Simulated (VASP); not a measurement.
# Cu (P2/m) in VASP: elastic constants with PBEsol

Aim: the elastic constants of Cu with PBEsol.

All numbers are computed with VASP 6.6.1; they aren't measurements. Logs are shortened: lines on timing, memory, paths and dates and some standing lists are left out, and cuts for length are marked.

### 1 The cell of the first run

It takes space group P2/m (No. 10, monoclinic). The conventional cell has a = 11.570 Å, b = 2.238 Å, c = 22.224 Å, α = 90.00°, β = 101.93°, γ = 90.00°. Cu (site symmetry 2/m) has 2 Cu at 2.24 Å within 3.0 Å.

### 2 Elastic constants, PBEsol

The input, INCAR:

```
ALGO = Normal ; EDIFF = 1E-8
ENCUT = 600 ; GGA = PS
IBRION = 6 ; ISIF = 3
ISMEAR = -1 ; KPAR = 4
LASPH = T ; LCHARG = F
LREAL = F ; LWAVE = F
NBANDS = 12 ; NELM = 60
NFREE = 2 ; NSW = 1
POTIM = 0.015 ; PREC = Accurate
SIGMA = 0.05
```

The input, KPOINTS:

```
k-points
0
Gamma
  4 19 2
```

The input, POSCAR:

```
Cu
1.0
   11.5702540000      0.0000000000      0.0000000000
    0.0000000000      2.2382120000      0.0000000000
   -4.5956233005      0.0000000000     21.7433887645
Cu
1
Direct
    0.5000000000      0.5000000000      0.5000000000
```

Potentials or basis: VASP PAW PBE potentials, release 64 (Cu).

Command:

```sh
> cat potpaw_PBE.64/Cu/POTCAR > POTCAR
> mpirun -np 4 vasp_std > vasp.out
```

OUTCAR:

```text
EDIFF = 1E-8
   ENCUT = 600
   GGA = PS
   IBRION = 6
   ISIF = 3
   ISMEAR = -1
   LASPH = T
   LREAL = F
   NELM = 60
   NFREE = 2
   NSW = 1
   POTIM = 0.015
   PREC = Accurate

 ion  position               nearest neighbor table
   1  0.500  0.500  0.500-

  LATTYP: Found a simple monoclinic cell.
 ALAT       =    11.5702540000
 B/A-ratio  =     0.1934453643
 C/A-ratio  =     1.9207652658
 COS(beta)  =    -0.2067889062

  Lattice vectors:

 A1 = (  11.5702540000,   0.0000000000,   0.0000000000)
 A2 = (   0.0000000000,   2.2382120000,   0.0000000000)
 A3 = (  -4.5956233005,   0.0000000000,  21.7433887645)

Analysis of symmetry for initial positions (statically):
=====================================================================
 Subroutine PRICEL returns:
 Original cell was already a primitive cell.

 Routine SETGRP: Setting up the symmetry group for a
 simple monoclinic supercell.

 Subroutine GETGRP returns: Found  4 space group operations
 (whereof  4 operations were pure point group operations)
 out of a pool of  4 trial point group operations.

The static configuration has the point symmetry C_2h.

Analysis of symmetry for dynamics (positions and initial velocities):
=====================================================================
 Subroutine PRICEL returns:
 Original cell was already a primitive cell.

 Routine SETGRP: Setting up the symmetry group for a
 simple monoclinic supercell.

 Subroutine GETGRP returns: Found  4 space group operations
 (whereof  4 operations were pure point group operations)
 out of a pool of  4 trial point group operations.

The dynamic configuration has the point symmetry C_2h.

 Subroutine INISYM returns: Found  4 space group operations
 (whereof  4 operations are pure point group operations),
 and found     1 'primitive' translations

----------------------------------------------------------------------------------------

                                     Primitive cell

  volume of cell :     563.0816

  direct lattice vectors                    reciprocal lattice vectors
    11.570254000  0.000000000  0.000000000     0.086428526  0.000000000  0.018267297
     0.000000000  2.238212000  0.000000000     0.000000000  0.446785202  0.000000000
    -4.595623300  0.000000000 21.743388765     0.000000000  0.000000000  0.045990991

  length of vectors
    11.570254000  2.238212000 22.223742000     0.088337898  0.446785202  0.045990991

  position of ions in fractional coordinates (direct lattice)
     0.500000000  0.500000000  0.500000000

  ion indices of the primitive-cell ions
   primitive index   ion index
                 1           1

----------------------------------------------------------------------------------------

 KPOINTS: k-points

Automatic generation of k-mesh.
 Grid dimensions read from file:
 generate k-points for:    4   19    2

 Generating k-lattice:

  Cartesian coordinates                     Fractional coordinates (reciprocal lattice)
     0.021607132  0.000000000  0.004566824     0.250000000  0.000000000  0.000000000
     0.000000000  0.023515011  0.000000000     0.000000000  0.052631579  0.000000000
     0.000000000  0.000000000  0.022995496     0.000000000  0.000000000  0.500000000

  Length of vectors
     0.022084475  0.023515011  0.022995496

  Shift w.r.t. Gamma in fractional coordinates (k-lattice)
     0.000000000  0.000000000  0.000000000

 Subroutine IBZKPT returns following result:
 ===========================================

 Found     60 irreducible k-points:

 Following reciprocal coordinates:
            Coordinates               Weight
  0.000000  0.000000  0.000000      1.000000
  0.250000  0.000000  0.000000      2.000000
  0.500000  0.000000  0.000000      1.000000
  0.000000  0.052632  0.000000      2.000000
  0.250000  0.052632  0.000000      4.000000
  0.500000  0.052632  0.000000      2.000000
[... 16 lines left out ...]
  0.250000  0.368421  0.000000      4.000000
  0.500000  0.368421  0.000000      2.000000
 [... further k-points ...]
   k-points           NKPTS =     60   k-points in BZ     NKDIM =     60   number of bands    NBANDS=     12
[... 30 lines left out ...]
   EMIN   =  10.00;   EMAX   =-10.00  energy-range for DOS
   EFERMI =   0.00;   METHOD = LEGACY
   ISMEAR =    -1;   SIGMA  =   0.05  broadening in eV -4-tet -1-fermi 0-gaus
   EFERMI_NEDOS =   21; number of points for ismear=-14 and -15
   IALGO  =     38    algorithm
   IMIX   =      4    mixing-type and parameters
     AMIX     =   0.40;   BMIX     =  1.00
     AMIX_MAG =   1.60;   BMIX_MAG =  1.00
  volume/ion in A,a.u.               =     563.08      3799.86
  Fermi-wavevector in a.u.,A,eV,Ry     =   0.440909  0.833197  2.644978  0.194400
  Thomas-Fermi vector in A             =   1.415886
   LORBIT       =      0    0 simple, 1 ext, 2 COOP (PROOUT), +10 PAW based schemes
   GGA     = PS    functional components
   LHFCALC =     F    Hartree Fock is set to
   AEXX    =    0.0000 exact exchange contribution
   IVDW    =     0    specifies the selected vdW correction
   LEPSILON=     F    determine dielectric tensor
   LRPA    =     F    only Hartree local field effects (RPA)
 finite differences with symmetry
 non-spin polarized calculation
  energy-cutoff  :      600.00
  volume of cell :      563.08
 maximum number of plane-waves:     18936
 NGX is ok and might be reduce to    96

--------------------------------------- Ionic step        1  -------------------------------------------

 number of electron      10.9999999 magnetization

 Free energy of the ion-electron system (eV)
  ---------------------------------------------------
  ext. energy  EPLUGINS =         0.00000000
  ---------------------------------------------------
  free energy    TOTEN  =        -1.94181261 eV

  energy without entropy =       -1.92239706  energy(sigma->0) =       -1.93210483

------------------------ aborting loop because EDIFF is reached ----------------------------------------

  FORCE on cell =-STRESS in cart. coord.  units (eV):
  Direction    XX          YY          ZZ          XY          YZ          ZX
  --------------------------------------------------------------------------------------
  -------------------------------------------------------------------------------------
  Total       -0.0050824      0.3423341     -0.0024264      0.0000000      0.0000000      0.0000827
  in kB       -0.0144613      0.9740682     -0.0069040      0.0000000      0.0000000      0.0002352
  external PRESSURE =       0.3175676 kB  Pullay stress =       0.0000000 kB
[... 86 lines left out ...]
  FREE ENERGIE OF THE ION-ELECTRON SYSTEM (eV)
  ---------------------------------------------------
  free  energy   TOTEN  =        -1.9418990469 eV

  energy  without entropy=       -1.9224834283  energy(sigma->0) =       -1.93219124

[... ionic steps 4 to 16 ...]

--------------------------------------- Ionic step       17  -------------------------------------------

 number of electron      10.9999994 magnetization

------------------------ aborting loop because EDIFF is reached ----------------------------------------
[... 65 lines left out ...]
--------------------------------------- Ionic step       19  -------------------------------------------

 number of electron      11.0000007 magnetization

 Free energy of the ion-electron system (eV)
  ---------------------------------------------------
  ext. energy  EPLUGINS =         0.00000000
  ---------------------------------------------------
  free energy    TOTEN  =        -1.94182785 eV

  energy without entropy =       -1.92241221  energy(sigma->0) =       -1.93212003

 E-fermi :  -5.0718     XC(G=0):  -0.7334

 val. band max:       -5.0964835238   @ k =   0.5000   0.2632   0.0000
 cond. band min:      -4.3438720297   @ k =   0.0000   0.3158   0.5000
 fundamental gap:      0.7526114942
 Fermi energy:        -5.0717675016

 k-point     1 :       0.0000    0.0000    0.0000
  band No.  band energies     occupation
      1      -8.6335      2.00000
      2      -6.2287      2.00000
      3      -6.0159      2.00000
      4      -6.0159      2.00000
      5      -5.1393      1.58871
      6      -5.1393      1.58869
      7      -2.1205      0.00000
      8      -2.1137      0.00000
      9       0.0349      0.00000
     10       0.4544      0.00000
     11       0.5183      0.00000
     12       0.9810      0.00000
[... 331 lines left out ...]
 k-point    24 :       0.5000    0.3684    0.0000
  band No.  band energies     occupation
      1      -6.7649      2.00000
      2      -6.7649      2.00000
      3      -5.6589      1.99998
      4      -5.6589      1.99998
      5      -5.5331      1.99980
      6      -3.2872      0.00000
      7       2.4419      0.00000
      8       2.4556      0.00000
      9       4.2658      0.00000
     10       4.6087      0.00000
     11       4.6463      0.00000
     12       4.8072      0.00000

 [... further k-points ...]

------------------------ aborting loop because EDIFF is reached ----------------------------------------

  FORCE on cell =-STRESS in cart. coord.  units (eV):
  Direction    XX          YY          ZZ          XY          YZ          ZX
  --------------------------------------------------------------------------------------
  -------------------------------------------------------------------------------------
  Total       -0.0050294      0.3423414     -0.0035896      0.0000000      0.0000000     -0.0002035
  in kB       -0.0143105      0.9740891     -0.0102137      0.0000000      0.0000000     -0.0005791
  external PRESSURE =       0.3165216 kB  Pullay stress =       0.0000000 kB
[... 16 lines left out ...]
  FREE ENERGIE OF THE ION-ELECTRON SYSTEM (eV)
  ---------------------------------------------------
  free  energy   TOTEN  =        -1.9418278489 eV

  energy  without entropy=       -1.9224122103  energy(sigma->0) =       -1.93212003

 INTERNAL STRAIN TENSORS FROM STRAINED CELLS
 ============================================

 INTERNAL STRAIN TENSOR FOR ION    1 for displacements in x,y,z  (eV/Angst):
          X           Y           Z          XY          YZ          ZX
  --------------------------------------------------------------------------------
  x     0.00000     0.00000     0.00000     0.00000     0.00000    -0.00000
  y     0.00000     0.00000     0.00000     0.00000     0.00000     0.00000
  z     0.00000     0.00000     0.00000     0.00000     0.00000     0.00000

 INTERNAL STRAIN TENSORS FROM DISPLACED ATOMS
 ============================================

 INTERNAL STRAIN TENSOR FOR ION    1 for displacements in x,y,z  (eV/Angst):
          X           Y           Z          XY          YZ          ZX
  --------------------------------------------------------------------------------
  x     0.00000     0.00000     0.00000     0.00000     0.00000     0.00000
  y     0.00000     0.00000     0.00000     0.00000     0.00000     0.00000
  z     0.00000     0.00000     0.00000     0.00000     0.00000     0.00000

 Eigenvectors and eigenvalues of the dynamical matrix
 ----------------------------------------------------

   1 f  =    0.000000 THz     0.000000 2PiTHz    0.000000 cm-1     0.000000 meV
             X         Y         Z           dx          dy          dz
      3.487315  1.119106 10.871694     0.000000    1.000000    0.000000

   2 f  =    0.000000 THz     0.000000 2PiTHz    0.000000 cm-1     0.000000 meV
             X         Y         Z           dx          dy          dz
      3.487315  1.119106 10.871694     0.000000    0.000000    1.000000

   3 f/i=    0.000000 THz     0.000000 2PiTHz    0.000000 cm-1     0.000000 meV
             X         Y         Z           dx          dy          dz
      3.487315  1.119106 10.871694     1.000000    0.000000    0.000000

--------------------------------------------------------------------------------------------------------

 ELASTIC MODULI CONTR FROM IONIC RELAXATION (kBar)
 Direction    XX          YY          ZZ          XY          YZ          ZX
 --------------------------------------------------------------------------------
 XX           0.0000      0.0000      0.0000      0.0000      0.0000      0.0000
 YY           0.0000      0.0000      0.0000      0.0000      0.0000      0.0000
 ZZ           0.0000      0.0000      0.0000      0.0000      0.0000      0.0000
 XY           0.0000      0.0000      0.0000      0.0000      0.0000      0.0000
 YZ           0.0000      0.0000      0.0000      0.0000      0.0000      0.0000
 ZX           0.0000      0.0000      0.0000      0.0000      0.0000      0.0000
 --------------------------------------------------------------------------------

 TOTAL ELASTIC MODULI (kBar)
 Direction    XX          YY          ZZ          XY          YZ          ZX
 --------------------------------------------------------------------------------
 XX          -0.3166     -0.0741     -0.1635      0.0000      0.0000      0.0185
 YY          -0.0741    100.9119     -0.1512      0.0000      0.0000     -0.0116
 ZZ          -0.1635     -0.1512     -0.5392      0.0000      0.0000     -0.0053
 XY           0.0000      0.0000      0.0000     -0.0559     -0.0100      0.0000
 YZ           0.0000      0.0000      0.0000     -0.0100     -1.1081      0.0000
 ZX           0.0185     -0.0116     -0.0053      0.0000      0.0000     -0.1204
 --------------------------------------------------------------------------------
```

Wall time 83 min (4 MPI ranks of Intel Xeon 6975P-C (Granite Rapids), shared host); peak memory 1.2 GiB.

Results:

- Voigt bulk modulus: 1 GPa

Elastic tensor in Voigt notation (GPa, in the Cartesian axes of the cell as first typed):
```
 0  0  0  0  0  0
 0 10  0  0  0  0
 0  0  0  0  0  0
 0  0  0  0  0  0
 0  0  0  0  0  0
 0  0  0  0  0  0
```

Clamped-ion elastic tensor (GPa):
```
 0  0  0  0  0  0
 0 10  0  0  0  0
 0  0  0  0  0  0
 0  0  0  0  0  0
 0  0  0  0  0  0
 0  0  0  0  0  0
```

On the elastic constants: the cell is under a pressure of 0.03 GPa, the mean of the first three numbers on the first "in kB" line of OUTCAR. By the convention of its IBRION = 6 tables, VASP leaves the pressure out of the nine constants of the upper-left block (C11, C12, …, C33). The slopes of stress against strain, which give the moduli and decide stability, include it. So 0.03 GPa was added to those nine, and the others, such as C44, are unchanged. The table in the OUTCAR excerpt is as VASP printed it.

Caveat: the elastic tensor has a negative eigenvalue, so either the cell is unstable as it stands or the mesh is too thin; the PAW data sets were made with another functional, which shifts forces and pressure a little.
